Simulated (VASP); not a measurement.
# KScSb3 (Pm-3m) in VASP: further runs

Runs on KScSb3. Level: PBE. Tasks: single point.

Everything below comes from runs of VASP 6.6.1. Logs are shortened: lines on timing, memory, paths and dates and some standing lists are left out, and cuts for length are marked.

### 1 The cell of the first run

The structure is cubic, space group Pm-3m (No. 221). The conventional cell has a = 4.927 Å, b = 4.927 Å, c = 4.927 Å, α = 90.00°, β = 90.00°, γ = 90.00°. K (site symmetry m-3m) has 12 Sb at 3.48 Å and 8 Sc at 4.27 Å within 4.6 Å. Within 3.3 Å of Sb (site symmetry 4/mmm) lie 2 Sc at 2.46 Å. Within 3.3 Å of Sc (site symmetry m-3m) lie 6 Sb at 2.46 Å.

### 2 Single point, PBE

Input file INCAR:

```
PREC = Accurate
ENCUT = 500
EDIFF = 1E-6
ISMEAR = 0
SIGMA = 0.01
LREAL = False
LASPH = True
NELM = 120
ALGO = Normal
ISIF = 2
LWAVE = False
LCHARG = True
GGA = PE
LELF = True
LVHAR = True
NBANDS = 26
GGA_COMPAT = False
```

Input file KPOINTS:

```
regular mesh
0
Gamma
  4 4 4
```

Input file POSCAR:

```
KScSb3
1.0
    4.9265420000      0.0000000000      0.0000000000
    0.0000000000      4.9265420000      0.0000000000
    0.0000000000      0.0000000000      4.9265420000
K Sb Sc
1 3 1
Direct
    0.5000000000      0.5000000000      0.5000000000
    0.5000000000      0.0000000000      0.0000000000
    0.0000000000      0.5000000000      0.0000000000
    0.0000000000      0.0000000000      0.5000000000
    0.0000000000      0.0000000000      0.0000000000
```

Potentials or basis: VASP PAW PBE potentials, release 64 (K_sv, Sb, Sc_sv).

Run with:

```console
> cat potpaw_PBE.64/K_sv/POTCAR potpaw_PBE.64/Sb/POTCAR potpaw_PBE.64/Sc_sv/POTCAR > POTCAR
> mpirun -np 1 vasp_std > vasp.out
```

OUTCAR:

```text
PREC = Accurate
   ENCUT = 500
   EDIFF = 1E-6
   ISMEAR = 0
   LREAL = False
   LASPH = True
   NELM = 120
   ISIF = 2
   GGA = PE

 ion  position               nearest neighbor table
   1  0.500  0.500  0.500-   2 3.48   3 3.48   4 3.48   2 3.48   3 3.48   2 3.48   4 3.48   2 3.48
                             3 3.48   4 3.48   3 3.48   4 3.48
   2  0.500  0.000  0.000-   5 2.46   5 2.46   4 3.48   1 3.48   1 3.48   4 3.48   1 3.48   3 3.48
                             1 3.48   3 3.48   4 3.48   3 3.48   4 3.48   3 3.48
   3  0.000  0.500  0.000-   5 2.46   5 2.46   4 3.48   1 3.48   1 3.48   4 3.48   2 3.48   4 3.48
                             2 3.48   4 3.48   1 3.48   2 3.48   1 3.48   2 3.48
   4  0.000  0.000  0.500-   5 2.46   5 2.46   3 3.48   1 3.48   2 3.48   3 3.48   2 3.48   1 3.48
                             3 3.48   3 3.48   1 3.48   2 3.48   2 3.48   1 3.48
   5  0.000  0.000  0.000-   2 2.46   3 2.46   4 2.46   4 2.46   3 2.46   2 2.46

  LATTYP: Found a simple cubic cell.
 ALAT       =     4.9265420000

  Lattice vectors:

 A1 = (   4.9265420000,   0.0000000000,   0.0000000000)
 A2 = (   0.0000000000,   4.9265420000,   0.0000000000)
 A3 = (   0.0000000000,   0.0000000000,   4.9265420000)

Analysis of symmetry for initial positions (statically):
=====================================================================
 Subroutine PRICEL returns:
 Original cell was already a primitive cell.

 Routine SETGRP: Setting up the symmetry group for a
 simple cubic supercell.

 Subroutine GETGRP returns: Found 48 space group operations
 (whereof 48 operations were pure point group operations)
 out of a pool of 48 trial point group operations.

The static configuration has the point symmetry O_h .

Analysis of symmetry for dynamics (positions and initial velocities):
=====================================================================
 Subroutine PRICEL returns:
 Original cell was already a primitive cell.

 Routine SETGRP: Setting up the symmetry group for a
 simple cubic supercell.

 Subroutine GETGRP returns: Found 48 space group operations
 (whereof 48 operations were pure point group operations)
 out of a pool of 48 trial point group operations.

The dynamic configuration has the point symmetry O_h .

 Subroutine INISYM returns: Found 48 space group operations
 (whereof 48 operations are pure point group operations),
 and found     1 'primitive' translations

----------------------------------------------------------------------------------------

                                     Primitive cell

  volume of cell :     119.5712

  direct lattice vectors                    reciprocal lattice vectors
[... 83 lines left out ...]
   NFREE  =      0    steps in history (QN), initial steepest desc. (CG)
   ISIF   =      2    stress and relaxation
   ISYM   =      2    0-nonsym 1-usesym 2-fastsym
   POTIM  = 0.5000    time-step for ionic-motion
   TEBEG  =    0.0;   TEEND  =   0.0 temperature during run
   PSTRESS=    0.0 pullay stress
   NELECT =      35.0000    total number of electrons
   NUPDOWN=      -1.0000    fix difference up-down
   EMIN   =  10.00;   EMAX   =-10.00  energy-range for DOS
   EFERMI =   0.00;   METHOD = LEGACY
   ISMEAR =     0;   SIGMA  =   0.01  broadening in eV -4-tet -1-fermi 0-gaus
   EFERMI_NEDOS =   21; number of points for ismear=-14 and -15
   IALGO  =     38    algorithm
   IMIX   =      4    mixing-type and parameters
     AMIX     =   0.40;   BMIX     =  1.00
     AMIX_MAG =   1.60;   BMIX_MAG =  1.00
  volume/ion in A,a.u.               =      23.91       161.38
  Fermi-wavevector in a.u.,A,eV,Ry     =   1.086981  2.054096 16.075663  1.181528
  Thomas-Fermi vector in A             =   2.223130
   LORBIT       =      0    0 simple, 1 ext, 2 COOP (PROOUT), +10 PAW based schemes
   GGA     = PE    functional components
   LHFCALC =     F    Hartree Fock is set to
   AEXX    =    0.0000 exact exchange contribution
   IVDW    =     0    specifies the selected vdW correction
   LEPSILON=     F    determine dielectric tensor
   LRPA    =     F    only Hartree local field effects (RPA)
 non-spin polarized calculation
 Gauss-broadening in eV      SIGMA  =   0.01
  energy-cutoff  :      500.00
  volume of cell :      119.57
 maximum number of plane-waves:      3060
 NGX is ok and might be reduce to    36

 number of electron      34.9999991 magnetization

 Free energy of the ion-electron system (eV)
  ---------------------------------------------------
  ext. energy  EPLUGINS =         0.00000000
  ---------------------------------------------------
  free energy    TOTEN  =       -17.77811765 eV

  energy without entropy =      -17.77617212  energy(sigma->0) =      -17.77714489

 E-fermi :   7.0062     XC(G=0): -10.0676

 val. band max:        7.0021418759   @ k =   0.2500   0.2500   0.0000
 cond. band min:       7.0071177979   @ k =   0.2500   0.2500   0.0000
 fundamental gap:      0.0049759220
 Fermi energy:         7.0062127072

 k-point     1 :       0.0000    0.0000    0.0000
  band No.  band energies     occupation
      1     -40.8823      2.00000
      2     -23.6626      2.00000
      3     -19.8853      2.00000
      4     -19.8853      2.00000
      5     -19.8853      2.00000
      6      -7.2432      2.00000
[... 279 lines left out ...]
     25      13.0084      0.00000
     26      13.0084      0.00000

------------------------ aborting loop because EDIFF is reached ----------------------------------------

  FORCE on cell =-STRESS in cart. coord.  units (eV):
  Direction    XX          YY          ZZ          XY          YZ          ZX
  --------------------------------------------------------------------------------------
  -------------------------------------------------------------------------------------
  Total       19.1296783     19.1296783     19.1296783      0.0000000      0.0000000     -0.0000000
  in kB      256.3254212    256.3254212    256.3254212      0.0000000      0.0000000     -0.0000000
  external PRESSURE =     256.3254212 kB  Pullay stress =       0.0000000 kB

 VOLUME and BASIS-vectors are now :
 -----------------------------------------------------------------------------
  energy-cutoff  :      500.00
  volume of cell :      119.57
      direct lattice vectors                 reciprocal lattice vectors
     4.926542000  0.000000000  0.000000000     0.202982132  0.000000000  0.000000000
     0.000000000  4.926542000  0.000000000     0.000000000  0.202982132  0.000000000
     0.000000000  0.000000000  4.926542000     0.000000000  0.000000000  0.202982132

 POSITION                                       TOTAL-FORCE (eV/Angst)
 -----------------------------------------------------------------------------------
      2.46327      2.46327      2.46327         0.000000      0.000000      0.000000
      2.46327      0.00000      0.00000         0.000000      0.000000      0.000000
      0.00000      2.46327      0.00000         0.000000      0.000000      0.000000
      0.00000      0.00000      2.46327         0.000000      0.000000      0.000000
      0.00000      0.00000      0.00000         0.000000      0.000000      0.000000
 -----------------------------------------------------------------------------------
    total drift:                                0.000000      0.000000      0.000000

  FREE ENERGIE OF THE ION-ELECTRON SYSTEM (eV)
  ---------------------------------------------------
  free  energy   TOTEN  =       -17.7781176540 eV

  energy  without entropy=      -17.7761721226  energy(sigma->0) =      -17.77714489
```

stdout:

```text
POSCAR found type information on POSCAR K SbSc
 POSCAR found :  3 types and       5 ions
 scaLAPACK will be used
 LDA part: xc-table for (Slater+PW92), standard interpolation
 POSCAR, INCAR and KPOINTS ok, starting setup
 FFT: planning ... GRIDC
 FFT: planning ... GRID_SOFT
 FFT: planning ... GRID
 WAVECAR not read
 entering main loop
```

It took 37 s on 1 thread of Intel Xeon (Emerald Rapids), shared host; peak memory 0.21 GiB.

Results:

- Free energy: -17.7781 eV
- Pressure: 25.6 GPa
- Band gap on the k mesh: zero (an odd number of electrons rules out a gap without spin polarisation)

Caveat: the cell stands under pressure; spin-orbit coupling is left out, which moves the levels of the heavy elements; an odd number of electrons without spin polarisation forces a metal; a magnetic or distorted state may lie lower.

### 3 Single point, PBE

Input file INCAR:

```
  PREC = Accurate
  ENCUT = 500
  EDIFF = 1E-6
  ISMEAR = 1
  SIGMA = 0.0135
  LREAL = F
  LASPH = T
  NELM = 120
  ALGO = Normal
  ISIF = 2
  LWAVE = F
  LCHARG = F
  GGA = PE
  NBANDS = 26
  GGA_COMPAT = F
```

KPOINTS is that of step 2.

POSCAR is that of step 2.

Potentials or basis: VASP PAW PBE potentials, release 64 (K_sv, Sb, Sc_sv).

Run with:

```console
> cat potpaw_PBE.64/K_sv/POTCAR potpaw_PBE.64/Sb/POTCAR potpaw_PBE.64/Sc_sv/POTCAR > POTCAR
> mpirun -np 1 vasp_std > vasp.out
```

Wall time 41 s (1 thread of Intel Xeon 8481C, shared host); peak memory 0.21 GiB.

Results (log left out):

```yaml
Free_energy: -17.7775 eV
Pressure: 25.7 GPa
Band_gap_on_the_k_mesh: zero (an odd number of electrons rules out a gap without spin polarisation)
```

Levels at points of the mesh, in eV from the Fermi level:
```csv
k point,band 13,band 14,band 15,band 16,band 17,band 18,band 19,band 20,band 21,band 22
"(0.00, 0.00, 0.00)",-3.45,-3.45,0.11,0.11,0.11,0.84,0.84,0.84,2.65,2.65
"(0.50, 0.00, 0.00)",-2.85,-2.61,-2.24,-2.24,-1.53,-1.40,1.03,1.71,1.71,3.78
"(0.50, 0.50, 0.00)",-3.59,-2.39,-2.39,-1.77,-1.10,-0.97,-0.97,2.71,3.04,3.79
"(0.50, 0.50, 0.50)",-4.39,-4.39,-4.39,-1.74,-1.74,2.12,3.09,3.09,3.09,3.37
```

Caveat: the cell stands under pressure; spin-orbit coupling is left out, which moves the levels of the heavy elements; an odd number of electrons without spin polarisation forces a metal; a magnetic or distorted state may lie lower.

### 4 Single point, PBE

Input file INCAR:

```
SYSTEM = KScSb3
PREC = Accurate
ENCUT = 500
EDIFF = 1E-6
ISMEAR = 1
SIGMA = 0.0135
LREAL = .False.
LASPH = .True.
NELM = 120
ALGO = Normal
ISIF = 2
LWAVE = .False.
LCHARG = .False.
GGA = PE
NBANDS = 26
GGA_COMPAT = .False.
```

Input file KPOINTS:

```
regular mesh
0
Gamma
  4 4 4
  0 0 0
```

POSCAR is that of step 3.

Run with:

```console
> cat potpaw_PBE.64/K_sv/POTCAR potpaw_PBE.64/Sb/POTCAR potpaw_PBE.64/Sc_sv/POTCAR > POTCAR
> mpirun -np 1 vasp_std > vasp.out
```

It took 30 s on 1 thread of Intel Xeon (Emerald Rapids), shared host; peak memory 0.21 GiB.

The run converged. Its results:

```yaml
Free_energy: -17.7775 eV
Pressure: 25.7 GPa
Band_gap_on_the_k_mesh: zero (an odd number of electrons rules out a gap without spin polarisation)
```

Levels at points of the mesh, in eV from the Fermi level:
| k point | band 13 | band 14 | band 15 | band 16 | band 17 | band 18 | band 19 | band 20 | band 21 | band 22 |
| --- | --- | --- | --- | --- | --- | --- | --- | --- | --- | --- |
| (0.00, 0.00, 0.00) | -3.45 | -3.45 | 0.11 | 0.11 | 0.11 | 0.84 | 0.84 | 0.84 | 2.65 | 2.65 |
| (0.50, 0.00, 0.00) | -2.85 | -2.61 | -2.24 | -2.24 | -1.53 | -1.40 | 1.03 | 1.71 | 1.71 | 3.78 |
| (0.50, 0.50, 0.00) | -3.59 | -2.39 | -2.39 | -1.77 | -1.10 | -0.97 | -0.97 | 2.71 | 3.04 | 3.79 |
| (0.50, 0.50, 0.50) | -4.39 | -4.39 | -4.39 | -1.74 | -1.74 | 2.12 | 3.09 | 3.09 | 3.09 | 3.37 |

Caveat: the cell stands under pressure; spin-orbit coupling is left out, which moves the levels of the heavy elements; an odd number of electrons without spin polarisation forces a metal; a magnetic or distorted state may lie lower.
